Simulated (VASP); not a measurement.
**Nb3In: single point with PBEsol**

The system is Nb3In.

```xyz
8
Lattice="5.9000 -0.1411 -0.4361 -0.2999 4.6402 -0.3327 0.6130 -0.5296 5.9248" Properties=species:S:1:pos:R:3 pbc="T T T"
Nb    4.1542    3.7817    1.9657
Nb    6.0012    1.6236    2.0714
Nb    3.5568    3.8524    4.7642
Nb    3.6286    1.5260    3.6056
Nb    0.8303    3.2026    0.2296
Nb    1.2941    4.1239    3.0219
In    6.3404    0.1438    5.3119
In    2.3935    1.2740    1.1852
```

```yaml
Program: VASP 6.6.1
Task: single point
Functional: PBEsol
Potentials_or_basis: VASP PAW PBE potentials, release 64 (Nb_sv, In_d)
Cutoff: 400 eV
k_mesh: 3 × 3 × 3
Occupations: fermi-dirac, width 0.05 eV
Spin: no spin polarisation
```

- Pressure: 1.9 GPa
- Largest force: 2.137 eV/Å
- Band gap on the k mesh: zero (bands 52 and 53 overlap by 0.17 eV)

Forces in eV/Å, atoms in the order of the input:
```
Nb  -0.244  0.300 -0.253
Nb  -1.100 -0.065  1.356
Nb  -0.662 -1.440 -1.091
Nb  -0.036 -0.092  1.578
Nb   0.495  1.975 -0.320
Nb   0.349 -0.512 -0.580
In  -0.936 -0.034 -0.692
In   2.133 -0.132  0.001
```

Stress tensor (GPa, compression positive):
```
 0.65  0.52 -0.18
 0.52  4.54  3.05
-0.18  3.05  0.47
```

Levels at points of the mesh, in eV from the Fermi level:
| k point | band 48 | band 49 | band 50 | band 51 | band 52 | band 53 | band 54 | band 55 | band 56 | band 57 |
| --- | --- | --- | --- | --- | --- | --- | --- | --- | --- | --- |
| (0.00, 0.00, 0.00) | -0.90 | -0.87 | -0.68 | -0.38 | -0.27 | -0.05 | 0.24 | 0.30 | 0.77 | 0.94 |

Run time: 100 s on 1 thread of Intel Xeon 8481C, with other jobs on the host, peak memory 0.25 GiB.

Caveat: the k points lie up to 0.46 Å⁻¹ apart; the PAW data sets were made with another functional, which shifts forces and pressure a little; spin-orbit coupling is left out, which moves the levels of the heavy elements.
